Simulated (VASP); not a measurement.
# Li (Im-3m) in VASP: notebook

The runs below take Li through equation of state, with vdW-DF2.

All numbers are computed with VASP 6.6.1; they aren't measurements. Logs are shortened: lines on timing, memory, paths and dates and some standing lists are left out, and cuts for length are marked.

### 1 The cell of the first run

Symmetry: Im-3m, No. 229, cubic system. Conventional cell: a = 3.509 Å, b = 3.509 Å, c = 3.509 Å, α = 90.00°, β = 90.00°, γ = 90.00°. Li (site symmetry m-3m) has 14 Li at 3.04 to 3.51 Å within 4.0 Å.

### 2 Equation of state, vdW-DF2

Contents of POSCAR.step1:

```
Li
1.0
   -1.7065529839      1.7065529839      1.7065529839
    1.7065529839     -1.7065529839      1.7065529839
    1.7065529839      1.7065529839     -1.7065529839
Li
1
Direct
    0.0000000000      0.0000000000      0.0000000000
```

Contents of POSCAR.step2:

```
Li
1.0
   -1.7309356065      1.7309356065      1.7309356065
    1.7309356065     -1.7309356065      1.7309356065
    1.7309356065      1.7309356065     -1.7309356065
Li
1
Direct
    0.0000000000      0.0000000000      0.0000000000
```

Contents of POSCAR.step3:

```
Li
1.0
   -1.7546500000      1.7546500000      1.7546500000
    1.7546500000     -1.7546500000      1.7546500000
    1.7546500000      1.7546500000     -1.7546500000
Li
1
Direct
    0.0000000000      0.0000000000      0.0000000000
```

Contents of POSCAR.step4:

```
Li
1.0
   -1.7777401479      1.7777401479      1.7777401479
    1.7777401479     -1.7777401479      1.7777401479
    1.7777401479      1.7777401479     -1.7777401479
Li
1
Direct
    0.0000000000      0.0000000000      0.0000000000
```

Contents of POSCAR.step5:

```
Li
1.0
   -1.8002455769      1.8002455769      1.8002455769
    1.8002455769     -1.8002455769      1.8002455769
    1.8002455769      1.8002455769     -1.8002455769
Li
1
Direct
    0.0000000000      0.0000000000      0.0000000000
```

Contents of INCAR:

```
GGA      = ML             # functional
LUSE_VDW = True         
AGGAC    = 0.0          
ZAB_VDW  = -1.8867      
ISMEAR   = 1              # smearing method
SIGMA    = 0.1            # smearing width, eV
LWAVE    = False          # write WAVECAR
LCHARG   = False          # write CHGCAR
ISIF     = 2              # what is computed and relaxed
NSW      = 0              # ionic steps
PREC     = Accurate       # precision mode
LASPH    = True           # aspherical terms in the spheres
LREAL    = False          # projectors in reciprocal space
ALGO     = Normal         # electronic algorithm
EDIFF    = 1E-6           # SCF threshold, eV
NELM     = 120            # most SCF steps
GGA_COMPAT= False        
ENCUT    = 650            # plane-wave cutoff, eV
KPAR     = 2
```

Contents of KPOINTS:

```
Automatic mesh
0
Gamma
  15 15 15
  0 0 0
```

Potentials or basis: VASP PAW PBE potentials, release 64 (Li_sv).

Launch:

```bash
$ cat potpaw_PBE.64/Li_sv/POTCAR > POTCAR
$ cp POSCAR.step1 POSCAR
$ mpirun -np 2 vasp_std > vasp.out
$ cp POSCAR.step2 POSCAR
$ mpirun -np 2 vasp_std > vasp.out
$ cp POSCAR.step3 POSCAR
$ mpirun -np 2 vasp_std > vasp.out
$ cp POSCAR.step4 POSCAR
$ mpirun -np 2 vasp_std > vasp.out
$ cp POSCAR.step5 POSCAR
$ mpirun -np 2 vasp_std > vasp.out
```

OUTCAR:

```text
GGA = ML
   ISMEAR = 1
   ISIF = 2
   NSW = 0
   PREC = Accurate
   LASPH = True
   LREAL = False
   EDIFF = 1E-6
   NELM = 120
   ENCUT = 650

 Found    120 irreducible k-points:

 Following reciprocal coordinates:
            Coordinates               Weight
  0.000000  0.000000  0.000000      1.000000
  0.066667  0.000000  0.000000     12.000000
  0.133333  0.000000  0.000000     12.000000
  0.200000  0.000000  0.000000     12.000000
  0.266667  0.000000  0.000000     12.000000
  0.333333  0.000000  0.000000     12.000000
   k-points           NKPTS =    120   k-points in BZ     NKDIM =    120   number of bands    NBANDS=      5
   number of dos      NEDOS =    301   number of ions     NIONS =      1
   total plane-waves  NPLWV =  21952
   dimension x,y,z NGX =    28 NGY =   28 NGZ =   28
   dimension x,y,z NGXF=    56 NGYF=   56 NGZF=   56
   ions per type =               1
   NGX,Y,Z   is equivalent  to a cutoff of  14.93, 14.93, 14.93 a.u.
   NGXF,Y,Z  is equivalent  to a cutoff of  29.86, 29.86, 29.86 a.u.
 SYSTEM =  unknown system
   PREC   = accura    normal or accurate (medium, high low for compatibility)
   ISTART =      0    job   : 0-new  1-cont  2-samecut
   ICHARG =      2    charge: 1-file 2-atom 10-const
   ISPIN  =      1    spin polarized calculation?
   LNONCOLLINEAR =      F non collinear calculations
   LSORBIT =      F    spin-orbit coupling
   LASPH  =      T    aspherical Exc in radial PAW
   ENCUT  =  650.0 eV  47.77 Ry    6.91 a.u.   6.48  6.48  6.48*2*pi/ulx,y,z
   NELM   =    120;   NELMIN=  2; NELMDL=  0     # of ELM steps
   EDIFF  = 0.1E-05   stopping-criterion for ELM
   LREAL  =      F    real-space projection
   EDIFFG = 0.1E-04   stopping-criterion for IOM
   NSW    =      0    number of steps for IOM
   IBRION =     -1    ionic relax: 0-MD 1-quasi-New 2-CG
   NFREE  =      0    steps in history (QN), initial steepest desc. (CG)
   ISIF   =      2    stress and relaxation
   ISYM   =      2    0-nonsym 1-usesym 2-fastsym
   POTIM  = 0.5000    time-step for ionic-motion
   TEBEG  =    0.0;   TEEND  =   0.0 temperature during run

   SCALEE = 1.0000    scale energy and forces
   PSTRESS=    0.0 pullay stress
   NELECT =       3.0000    total number of electrons
   NUPDOWN=      -1.0000    fix difference up-down
   EMIN   =  10.00;   EMAX   =-10.00  energy-range for DOS
   EFERMI =   0.00;   METHOD = LEGACY
   ISMEAR =     1;   SIGMA  =   0.10  broadening in eV -4-tet -1-fermi 0-gaus
   EFERMI_NEDOS =   21; number of points for ismear=-14 and -15
   IALGO  =     38    algorithm
   IMIX   =      4    mixing-type and parameters
     AMIX     =   0.40;   BMIX     =  1.00
     AMIX_MAG =   1.60;   BMIX_MAG =  1.00
  volume/ion in A,a.u.               =      23.34       157.49
  Fermi-wavevector in a.u.,A,eV,Ry     =   0.826222  1.561333  9.287922  0.682643
  Thomas-Fermi vector in A             =   1.938217
   LORBIT       =      0    0 simple, 1 ext, 2 COOP (PROOUT), +10 PAW based schemes
   GGA     = ML    functional components
   LHFCALC =     F    Hartree Fock is set to
   AEXX    =    0.0000 exact exchange contribution
   IVDW_NL    =     1    kernel type
   BPARAM     = 6.3000
   IVDW    =     0    specifies the selected vdW correction
   LEPSILON=     F    determine dielectric tensor
   LRPA    =     F    only Hartree local field effects (RPA)

   CSHIFT  =0.1000    complex shift for real part using Kramers Kronig

   OMEGAMAX=  -1.0    maximum frequency
 non-spin polarized calculation
 Methfessel and Paxton  Order N= 1 SIGMA  =   0.10
  energy-cutoff  :      650.00
  volume of cell :       23.34
 maximum number of plane-waves:       935
 NGX is ok and might be reduce to    28
   NGX = 13   NGY = 13   NGZ = 13

 number of electron       2.9999998 magnetization

 Free energy of the ion-electron system (eV)
  ---------------------------------------------------
  ext. energy  EPLUGINS =         0.00000000
  ---------------------------------------------------
  free energy    TOTEN  =        -1.00636434 eV

  energy without entropy =       -1.00633374  energy(sigma->0) =       -1.00635414

 E-fermi :   0.2241     XC(G=0):  -6.7858

 val. band max:        0.2212107736   @ k =   0.2000   0.2000   0.1333
 cond. band min:       0.2459018748   @ k =  -0.4000   0.4667   0.0667
 fundamental gap:      0.0246911013
 Fermi energy:         0.2240612646

 k-point     1 :       0.0000    0.0000    0.0000
  band No.  band energies     occupation
      1     -47.8846      2.00000
      2      -3.1649      2.00000
      3      12.8609      0.00000
      4      12.8610      0.00000
      5      12.8610      0.00000

 k-point     2 :       0.0667    0.0000    0.0000
  band No.  band energies     occupation
      1     -47.8841      2.00000
      2      -3.0853      2.00000
      3      12.4295      0.00000
      4      12.5398      0.00000
      5      12.7553      0.00000

 k-point     3 :       0.1333    0.0000    0.0000
  band No.  band energies     occupation
      1     -47.8829      2.00000
      2      -2.8473      2.00000
      3      11.1415      0.00000
      4      11.8349      0.00000
      5      12.4543      0.00000

 k-point     4 :       0.2000    0.0000    0.0000
  band No.  band energies     occupation
      1     -47.8810      2.00000
      2      -2.4511      2.00000
      3       9.3605      0.00000
      4      11.0714      0.00000
      5      12.0238      0.00000

 k-point     5 :       0.2667    0.0000    0.0000
  band No.  band energies     occupation
      1     -47.8790      2.00000
      2      -1.8996      2.00000
      3       7.5063      0.00000
      4      10.3956      0.00000
      5      11.5642      0.00000

 k-point     6 :       0.3333    0.0000    0.0000
  band No.  band energies     occupation
      1     -47.8770      2.00000
      2      -1.2028      2.00000
      3       5.7687      0.00000
      4       9.8645      0.00000
      5      11.1624      0.00000

 [... further k-points ...]
[... 5 lines left out ...]
  --------------------------------------------------------------------------------------
  -------------------------------------------------------------------------------------
  Total       -0.2957390     -0.2957390     -0.2957390     -0.0000000      0.0000000     -0.0000000
  in kB      -20.3031725    -20.3031725    -20.3031725     -0.0000000      0.0000000     -0.0000000
  external PRESSURE =     -20.3031725 kB  Pullay stress =       0.0000000 kB

 VOLUME and BASIS-vectors are now :
 -----------------------------------------------------------------------------
  energy-cutoff  :      650.00
  volume of cell :       23.34
      direct lattice vectors                 reciprocal lattice vectors
    -1.800245577  1.800245577  1.800245577     0.000000000  0.277739885  0.277739885
     1.800245577 -1.800245577  1.800245577     0.277739885  0.000000000  0.277739885
     1.800245577  1.800245577 -1.800245577     0.277739885  0.277739885  0.000000000

 POSITION                                       TOTAL-FORCE (eV/Angst)
 -----------------------------------------------------------------------------------
      0.00000      0.00000      0.00000        -0.000000      0.000000     -0.000000
 -----------------------------------------------------------------------------------
    total drift:                               -0.000000     -0.000000     -0.000000

  FREE ENERGIE OF THE ION-ELECTRON SYSTEM (eV)
  ---------------------------------------------------
  free  energy   TOTEN  =        -1.0063643382 eV

  energy  without entropy=       -1.0063337363  energy(sigma->0) =       -1.00635414

Total vdW correction in eV:      0.5483534
```

OUTCAR.step2:

```text
GGA = ML
   ISMEAR = 1
   ISIF = 2
   NSW = 0
   PREC = Accurate
   LASPH = True
[... 167 lines left out ...]
 -----------------------------------------------------------------------------------
      0.00000      0.00000      0.00000         0.000000     -0.000000      0.000000
 -----------------------------------------------------------------------------------
    total drift:                               -0.000000     -0.000000     -0.000000

  FREE ENERGIE OF THE ION-ELECTRON SYSTEM (eV)
  ---------------------------------------------------
  free  energy   TOTEN  =        -1.0292197017 eV

  energy  without entropy=       -1.0291457689  energy(sigma->0) =       -1.02919506

Total vdW correction in eV:      0.5452623
```

Wall time 91 s (2 MPI ranks of Intel Xeon Platinum 8488C (Sapphire Rapids), shared host); peak memory 0.31 GiB.

What came out:

| Item | Value |
| --- | --- |
| Equilibrium volume | 19.53 Å³/atom (rough: see the caveat) |
| Bulk modulus | 14.5 GPa (rough) |

Energy against volume, from the lowest point:
```tsv
volume (Å³/atom)	energy (meV/atom)
19.880	0.00
20.744	2.87
21.609	8.40
22.473	16.14
23.338	25.72
```

Caveat: the minimum lies near or beyond the end of the volumes run; the PAW data sets were made with another functional, which shifts forces and pressure a little.

### 3 Equation of state, vdW-DF2

Contents of POSCAR.step1:

```
Li
1.0
   -1.7003472819      1.7003472819      1.7003472819
    1.7003472819     -1.7003472819      1.7003472819
    1.7003472819      1.7003472819     -1.7003472819
Li
1
Direct
    0.0000000000      0.0000000000      0.0000000000
```

Contents of POSCAR.step2:

```
Li
1.0
   -1.7188307657      1.7188307657      1.7188307657
    1.7188307657     -1.7188307657      1.7188307657
    1.7188307657      1.7188307657     -1.7188307657
Li
1
Direct
    0.0000000000      0.0000000000      0.0000000000
```

Contents of POSCAR.step3:

```
Li
1.0
   -1.7369250508      1.7369250508      1.7369250508
    1.7369250508     -1.7369250508      1.7369250508
    1.7369250508      1.7369250508     -1.7369250508
Li
1
Direct
    0.0000000000      0.0000000000      0.0000000000
```

Contents of POSCAR.step4:

```
Li
1.0
   -1.7546500000      1.7546500000      1.7546500000
    1.7546500000     -1.7546500000      1.7546500000
    1.7546500000      1.7546500000     -1.7546500000
Li
1
Direct
    0.0000000000      0.0000000000      0.0000000000
```

Contents of POSCAR.step5:

```
Li
1.0
   -1.7720239022      1.7720239022      1.7720239022
    1.7720239022     -1.7720239022      1.7720239022
    1.7720239022      1.7720239022     -1.7720239022
Li
1
Direct
    0.0000000000      0.0000000000      0.0000000000
```

Contents of POSCAR.step6:

```
Li
1.0
   -1.7890636389      1.7890636389      1.7890636389
    1.7890636389     -1.7890636389      1.7890636389
    1.7890636389      1.7890636389     -1.7890636389
Li
1
Direct
    0.0000000000      0.0000000000      0.0000000000
```

Contents of POSCAR.step7:

```
Li
1.0
   -1.8057848290      1.8057848290      1.8057848290
    1.8057848290     -1.8057848290      1.8057848290
    1.8057848290      1.8057848290     -1.8057848290
Li
1
Direct
    0.0000000000      0.0000000000      0.0000000000
```

Edit INCAR of step 2 so:

```diff
@@ -5,3 +5,3 @@
 ISMEAR   = 1              # smearing method
-SIGMA    = 0.1            # smearing width, eV
+SIGMA    = 0.05           # smearing width, eV
 LWAVE    = False          # write WAVECAR
@@ -14,6 +14,6 @@
 ALGO     = Normal         # electronic algorithm
-EDIFF    = 1E-6           # SCF threshold, eV
+EDIFF    = 1E-7           # SCF threshold, eV
 NELM     = 120            # most SCF steps
 GGA_COMPAT= False        
-ENCUT    = 650            # plane-wave cutoff, eV
+ENCUT    = 1050           # plane-wave cutoff, eV
 KPAR     = 2
```

Contents of KPOINTS:

```
Automatic mesh
0
Gamma
  21 21 21
  0 0 0
```

Potentials or basis: VASP PAW PBE potentials, release 64 (Li_sv).

Launch:

```bash
$ cat potpaw_PBE.64/Li_sv/POTCAR > POTCAR
$ cp POSCAR.step1 POSCAR
$ mpirun -np 2 vasp_std > vasp.out
$ cp POSCAR.step2 POSCAR
$ mpirun -np 2 vasp_std > vasp.out
$ cp POSCAR.step3 POSCAR
$ mpirun -np 2 vasp_std > vasp.out
$ cp POSCAR.step4 POSCAR
$ mpirun -np 2 vasp_std > vasp.out
$ cp POSCAR.step5 POSCAR
$ mpirun -np 2 vasp_std > vasp.out
$ cp POSCAR.step6 POSCAR
$ mpirun -np 2 vasp_std > vasp.out
$ cp POSCAR.step7 POSCAR
$ mpirun -np 2 vasp_std > vasp.out
```

Run time: 5.4 min. Hardware: 2 MPI ranks of Intel Xeon Platinum 8488C (Sapphire Rapids), shared host; peak memory 0.5 GiB.

Results (log left out):

```
Equilibrium volume : 19.52 Å³/atom (rough: see the caveat)
Bulk modulus       : 14.6 GPa (rough)
```

Energy against volume, from the lowest point:
| volume (Å³/atom) | energy (meV/atom) |
| --- | --- |
| 19.664 | 0.00 |
| 20.312 | 1.33 |
| 20.961 | 4.31 |
| 21.609 | 8.72 |
| 22.257 | 14.37 |
| 22.905 | 21.11 |
| 23.554 | 28.79 |

Caveat: the minimum lies near or beyond the end of the volumes run; the PAW data sets were made with another functional, which shifts forces and pressure a little.

(Part 1 of 2 ends here.)
